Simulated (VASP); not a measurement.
# Re (P6/mmm) in VASP: notebook

Re is run at these levels: LDA; tasks: single point, relaxation of cell and atoms.

Everything below comes from runs of VASP 6.6.1. Logs are shortened: lines on timing, memory, paths and dates and some standing lists are left out, and cuts for length are marked.

### 1 The cell of the first run

Symmetry: P6/mmm, No. 191, hexagonal system. Conventional cell: a = 4.139 Å, b = 4.139 Å, c = 2.591 Å, α = 90.00°, β = 90.00°, γ = 120.00°. Within 3.4 Å of Re (site symmetry 6/mmm) lie 14 Re at 2.59 to 2.72 Å. Within 3.2 Å of Re (site symmetry -6m2) lie 11 Re at 2.39 to 2.72 Å.

This isn't the form of Re at room conditions, which is hcp.

### 2 Single point, LDA (12.81 Å³/atom)

INCAR

```
PREC = Accurate ; ENCUT = 520
EDIFF = 1E-6 ; ISMEAR = -1
SIGMA = 0.1 ; LREAL = F
LASPH = T ; NELM = 100
ALGO = Normal ; ISIF = 2
LWAVE = F ; LCHARG = F
NBANDS = 18
```

KPOINTS

```
regular mesh
0
Gamma
  10 10 13
```

POSCAR

```
Re
1.0
    4.1385471129      0.0000000000      0.0000000000
   -2.0692735564      3.5840869345      0.0000000000
    0.0000000000      0.0000000000      2.5910198645
Re
3
Direct
    0.0000000000      0.0000000000      0.0000000000
    0.3333333333      0.6666666667      0.5000000000
    0.6666666667      0.3333333333      0.5000000000
```

Potentials or basis: VASP PAW LDA potentials, release 64 (Re).

Launch:

```bash
> cat potpaw_LDA.64/Re/POTCAR > POTCAR
> mpirun -np 1 vasp_std > vasp.out
```

OUTCAR:

```text
PREC = Accurate
   ENCUT = 520
   EDIFF = 1E-6
   ISMEAR = -1
   LREAL = F
   LASPH = T
   NELM = 100
   ISIF = 2

 ion  position               nearest neighbor table
   1  0.000  0.000  0.000-   2 2.72   3 2.72   2 2.72   3 2.72   2 2.72   2 2.72   3 2.72   3 2.72
                             3 2.72   3 2.72   2 2.72   2 2.72
   2  0.333  0.667  0.500-   3 2.39   3 2.39   3 2.39   1 2.72   1 2.72   1 2.72   1 2.72   1 2.72
                             1 2.72
   3  0.667  0.333  0.500-   2 2.39   2 2.39   2 2.39   1 2.72   1 2.72   1 2.72   1 2.72   1 2.72
                             1 2.72

  LATTYP: Found a hexagonal cell.
 ALAT       =     4.1385471129
 C/A-ratio  =     0.6260699211

  Lattice vectors:

 A1 = (   4.1385471129,   0.0000000000,   0.0000000000)
 A2 = (  -2.0692735564,   3.5840869345,   0.0000000000)
 A3 = (   0.0000000000,   0.0000000000,   2.5910198645)

Analysis of symmetry for initial positions (statically):
=====================================================================
 Subroutine PRICEL returns:
 Original cell was already a primitive cell.

 Routine SETGRP: Setting up the symmetry group for a
 hexagonal supercell.

 Subroutine GETGRP returns: Found 24 space group operations
 (whereof 24 operations were pure point group operations)
 out of a pool of 24 trial point group operations.

The static configuration has the point symmetry D_6h.

Analysis of symmetry for dynamics (positions and initial velocities):
=====================================================================
 Subroutine PRICEL returns:
 Original cell was already a primitive cell.

 Routine SETGRP: Setting up the symmetry group for a
 hexagonal supercell.

 Subroutine GETGRP returns: Found 24 space group operations
 (whereof 24 operations were pure point group operations)
 out of a pool of 24 trial point group operations.

The dynamic configuration has the point symmetry D_6h.

 Subroutine INISYM returns: Found 24 space group operations
 (whereof 24 operations are pure point group operations),
 and found     1 'primitive' translations

----------------------------------------------------------------------------------------

                                     Primitive cell

  volume of cell :      38.4324

  direct lattice vectors                    reciprocal lattice vectors
     4.138547113  0.000000000  0.000000000     0.241630691  0.139505545  0.000000000
    -2.069273556  3.584086935  0.000000000     0.000000000  0.279011089  0.000000000
     0.000000000  0.000000000  2.591019865     0.000000000  0.000000000  0.385948411

  length of vectors
     4.138547113  4.138547113  2.591019865     0.279011089  0.279011089  0.385948411

  position of ions in fractional coordinates (direct lattice)
     0.000000000  0.000000000  0.000000000
     0.333333333  0.666666667  0.500000000
     0.666666667  0.333333333  0.500000000

  ion indices of the primitive-cell ions
   primitive index   ion index
                 1           1
                 2           2
                 3           3

----------------------------------------------------------------------------------------

 KPOINTS: regular mesh

Automatic generation of k-mesh.
 Grid dimensions read from file:
 generate k-points for:   10   10   13

 Generating k-lattice:

  Cartesian coordinates                     Fractional coordinates (reciprocal lattice)
     0.024163069  0.013950554  0.000000000     0.100000000  0.000000000  0.000000000
     0.000000000  0.027901109  0.000000000     0.000000000  0.100000000  0.000000000
     0.000000000  0.000000000  0.029688339     0.000000000  0.000000000  0.076923077

  Length of vectors
     0.027901109  0.027901109  0.029688339

  Shift w.r.t. Gamma in fractional coordinates (k-lattice)
     0.000000000  0.000000000  0.000000000

 Subroutine IBZKPT returns following result:
 ===========================================

 Found     98 irreducible k-points:

 Following reciprocal coordinates:
            Coordinates               Weight
  0.000000  0.000000  0.000000      1.000000
  0.100000 -0.000000  0.000000      6.000000
  0.200000 -0.000000  0.000000      6.000000
  0.300000 -0.000000  0.000000      6.000000
  0.400000  0.000000  0.000000      6.000000
  0.500000 -0.000000  0.000000      3.000000
[... 16 lines left out ...]
  0.300000  0.100000  0.076923     24.000000
  0.400000  0.100000  0.076923     24.000000
 [... further k-points ...]
   k-points           NKPTS =     98   k-points in BZ     NKDIM =     98   number of bands    NBANDS=     18
   number of dos      NEDOS =    301   number of ions     NIONS =      3
   total plane-waves  NPLWV =  20480
   dimension x,y,z NGX =    32 NGY =   32 NGZ =   20
   dimension x,y,z NGXF=    64 NGYF=   64 NGZF=   40
   ions per type =               3
   NGX,Y,Z   is equivalent  to a cutoff of  12.85, 12.85, 12.83 a.u.
   NGXF,Y,Z  is equivalent  to a cutoff of  25.71, 25.71, 25.66 a.u.
 SYSTEM =  unknown system
   PREC   = accura    normal or accurate (medium, high low for compatibility)
   ISTART =      0    job   : 0-new  1-cont  2-samecut
   ICHARG =      2    charge: 1-file 2-atom 10-const
   ISPIN  =      1    spin polarized calculation?
   LNONCOLLINEAR =      F non collinear calculations
   LSORBIT =      F    spin-orbit coupling
   LASPH  =      T    aspherical Exc in radial PAW
   ENCUT  =  520.0 eV  38.22 Ry    6.18 a.u.   7.69  7.69  4.82*2*pi/ulx,y,z
   NELM   =    100;   NELMIN=  2; NELMDL= -5     # of ELM steps
   EDIFF  = 0.1E-05   stopping-criterion for ELM
   LREAL  =      F    real-space projection
   EDIFFG = 0.1E-04   stopping-criterion for IOM
   NSW    =      0    number of steps for IOM
   IBRION =     -1    ionic relax: 0-MD 1-quasi-New 2-CG
   NFREE  =      0    steps in history (QN), initial steepest desc. (CG)
   ISIF   =      2    stress and relaxation
   ISYM   =      2    0-nonsym 1-usesym 2-fastsym
   POTIM  = 0.5000    time-step for ionic-motion
   TEBEG  =    0.0;   TEEND  =   0.0 temperature during run
   PSTRESS=    0.0 pullay stress
   NELECT =      21.0000    total number of electrons
   NUPDOWN=      -1.0000    fix difference up-down
   EMIN   =  10.00;   EMAX   =-10.00  energy-range for DOS
   EFERMI =   0.00;   METHOD = LEGACY
   ISMEAR =    -1;   SIGMA  =   0.10  broadening in eV -4-tet -1-fermi 0-gaus
   EFERMI_NEDOS =   21; number of points for ismear=-14 and -15
   IALGO  =     38    algorithm
   IMIX   =      4    mixing-type and parameters
     AMIX     =   0.40;   BMIX     =  1.00
     AMIX_MAG =   1.60;   BMIX_MAG =  1.00
  volume/ion in A,a.u.               =      12.81        86.45
  Fermi-wavevector in a.u.,A,eV,Ry     =   1.338389  2.529188 24.371896  1.791284
  Thomas-Fermi vector in A             =   2.466863
   LORBIT       =      0    0 simple, 1 ext, 2 COOP (PROOUT), +10 PAW based schemes
   GGA     = CA    functional components
   LHFCALC =     F    Hartree Fock is set to
   AEXX    =    0.0000 exact exchange contribution
   IVDW    =     0    specifies the selected vdW correction
   LEPSILON=     F    determine dielectric tensor
   LRPA    =     F    only Hartree local field effects (RPA)
 non-spin polarized calculation
  energy-cutoff  :      520.00
  volume of cell :       38.43
 maximum number of plane-waves:      1072
 NGX is ok and might be reduce to    32

 number of electron      21.0000002 magnetization

 Free energy of the ion-electron system (eV)
  ---------------------------------------------------
  ext. energy  EPLUGINS =         0.00000000
  ---------------------------------------------------
  free energy    TOTEN  =       -39.77739682 eV

  energy without entropy =      -39.72231631  energy(sigma->0) =      -39.74985657

 E-fermi :   9.8130     XC(G=0): -14.5824

 val. band max:        9.7935192278   @ k =   0.4000   0.2000   0.3077
 cond. band min:       9.8199595936   @ k =   0.4000   0.1000   0.3077
 fundamental gap:      0.0264403658
 Fermi energy:         9.8130133414

 k-point     1 :       0.0000    0.0000    0.0000
  band No.  band energies     occupation
      1      -1.0091      2.00000
      2       2.5734      2.00000
      3       6.0489      2.00000
      4       6.5179      2.00000
      5       6.5179      2.00000
      6       6.5422      2.00000
[... 10 lines left out ...]
     17      19.9772      0.00000
     18      22.0972      0.00000

 k-point     2 :       0.1000   -0.0000    0.0000
  band No.  band energies     occupation
      1      -0.8091      2.00000
      2       2.6529      2.00000
      3       5.2696      2.00000
      4       5.8916      2.00000
      5       5.9237      2.00000
      6       7.0572      2.00000
[... 10 lines left out ...]
     17      20.0678      0.00000
     18      21.0395      0.00000

 k-point     3 :       0.2000   -0.0000    0.0000
  band No.  band energies     occupation
      1      -0.2389      2.00000
      2       2.8237      2.00000
      3       4.1802      2.00000
      4       5.3125      2.00000
      5       5.4775      2.00000
      6       7.0260      2.00000
[... 10 lines left out ...]
     17      18.6668      0.00000
     18      19.1784      0.00000

 k-point     4 :       0.3000   -0.0000    0.0000
  band No.  band energies     occupation
      1       0.6114      2.00000
      2       2.6428      2.00000
      3       3.6981      2.00000
      4       4.7660      2.00000
      5       5.2867      2.00000
      6       6.6615      2.00000
[... 10 lines left out ...]
     17      16.6940      0.00000
     18      17.5003      0.00000

 k-point     5 :       0.4000    0.0000    0.0000
  band No.  band energies     occupation
      1       1.5615      2.00000
      2       2.1791      2.00000
      3       3.4428      2.00000
      4       4.7536      2.00000
      5       5.2746      2.00000
      6       6.0775      2.00000
[... 10 lines left out ...]
     17      14.8386      0.00000
     18      16.0653      0.00000

 k-point     6 :       0.5000   -0.0000    0.0000
  band No.  band energies     occupation
      1       1.8204      2.00000
      2       2.5696      2.00000
      3       2.7951      2.00000
      4       5.2223      2.00000
      5       5.3102      2.00000
      6       5.5060      2.00000
[... 10 lines left out ...]
     17      13.6705      0.00000
     18      15.3929      0.00000

 k-point     7 :       0.1000    0.1000    0.0000
  band No.  band energies     occupation
      1      -0.4249      2.00000
      2       2.7840      2.00000
      3       4.6553      2.00000
      4       4.8458      2.00000
      5       6.0666      2.00000
      6       7.0637      2.00000
[... 10 lines left out ...]
     17      19.2072      0.00000
     18      19.5800      0.00000

 k-point     8 :       0.2000    0.1000    0.0000
  band No.  band energies     occupation
      1       0.2777      2.00000
      2       2.8301      2.00000
      3       3.8206      2.00000
      4       4.4085      2.00000
      5       5.7876      2.00000
      6       6.9902      2.00000
[... 10 lines left out ...]
     17      17.4361      0.00000
     18      17.9980      0.00000
[... 229 lines left out ...]
     17      15.0892      0.00000
     18      16.3484      0.00000

 k-point    20 :       0.5000   -0.0000    0.0769
  band No.  band energies     occupation
      1       2.0105      2.00000
      2       2.7445      2.00000
      3       3.0170      2.00000
      4       5.2421      2.00000
      5       5.4170      2.00000
      6       5.5106      2.00000
[... 10 lines left out ...]
     17      14.6329      0.00000
     18      15.4353      0.00000

 k-point    21 :       0.1000    0.1000    0.0769
  band No.  band energies     occupation
      1      -0.2131      2.00000
      2       3.0665      2.00000
      3       4.6863      2.00000
      4       4.7584      2.00000
      5       6.1680      2.00000
      6       6.8103      2.00000
[... 10 lines left out ...]
     17      19.3878      0.00000
     18      19.7943      0.00000

 k-point    22 :       0.2000    0.1000    0.0769
  band No.  band energies     occupation
      1       0.4811      2.00000
      2       3.0862      2.00000
      3       3.9205      2.00000
      4       4.4006      2.00000
      5       5.8632      2.00000
      6       7.0470      2.00000
[... 10 lines left out ...]
     17      17.5980      0.00000
     18      18.2520      0.00000

 k-point    23 :       0.3000    0.1000    0.0769
  band No.  band energies     occupation
      1       1.3546      2.00000
      2       2.5768      2.00000
      3       3.6478      2.00000
      4       4.5462      2.00000
      5       5.5684      2.00000
      6       6.6358      2.00000
[... 10 lines left out ...]
     17      15.7287      0.00000
     18      16.7932      0.00000

 k-point    24 :       0.4000    0.1000    0.0769
  band No.  band energies     occupation
      1       1.9677      2.00000
      2       2.4699      2.00000
      3       3.1810      2.00000
      4       5.1332      2.00000
      5       5.4024      2.00000
      6       5.9366      2.00000
[... 10 lines left out ...]
     17      14.4744      0.00000
     18      15.6014      0.00000

 [... further k-points ...]

------------------------ aborting loop because EDIFF is reached ----------------------------------------

  FORCE on cell =-STRESS in cart. coord.  units (eV):
  Direction    XX          YY          ZZ          XY          YZ          ZX
  --------------------------------------------------------------------------------------
  -------------------------------------------------------------------------------------
  Total       16.8249107     16.8249107     15.5599506      0.0000000     -0.0000000     -0.0000000
  in kB      701.4006562    701.4006562    648.6667157      0.0000000     -0.0000000     -0.0000000
  external PRESSURE =     683.8226760 kB  Pullay stress =       0.0000000 kB

 VOLUME and BASIS-vectors are now :
 -----------------------------------------------------------------------------
  energy-cutoff  :      520.00
  volume of cell :       38.43
      direct lattice vectors                 reciprocal lattice vectors
     4.138547113  0.000000000  0.000000000     0.241630691  0.139505545  0.000000000
    -2.069273556  3.584086935  0.000000000     0.000000000  0.279011089  0.000000000
     0.000000000  0.000000000  2.591019865     0.000000000  0.000000000  0.385948411

 POSITION                                       TOTAL-FORCE (eV/Angst)
 -----------------------------------------------------------------------------------
      0.00000      0.00000      0.00000        -0.000000      0.000000     -0.000000
     -0.00000      2.38939      1.29551         0.000000      0.000000     -0.000000
      2.06927      1.19470      1.29551         0.000000     -0.000000      0.000000
 -----------------------------------------------------------------------------------
    total drift:                               -0.000000      0.000000      0.000000

  FREE ENERGIE OF THE ION-ELECTRON SYSTEM (eV)
  ---------------------------------------------------
  free  energy   TOTEN  =       -39.7773968194 eV

  energy  without entropy=      -39.7223163141  energy(sigma->0) =      -39.74985657
```

Wall time 44 s (1 thread of Intel Xeon 8481C, shared host); peak memory 0.18 GiB.

Results:

```
Free energy            : -39.7774 eV
Pressure               : 68.4 GPa
Band gap on the k mesh : zero (an odd number of electrons rules out a gap without spin polarisation)
```

Stress tensor (GPa, compression positive):
```
70.14  0.00  0.00
 0.00 70.14  0.00
 0.00  0.00 64.87
```

Caveat: the stress differs along the axes, from 65 to 70 GPa; spin-orbit coupling is left out, which moves the levels of the heavy elements.

[end of part 1 of 2]

The gap in the log of VASP goes by the Fermi energy; the results here count the filled bands.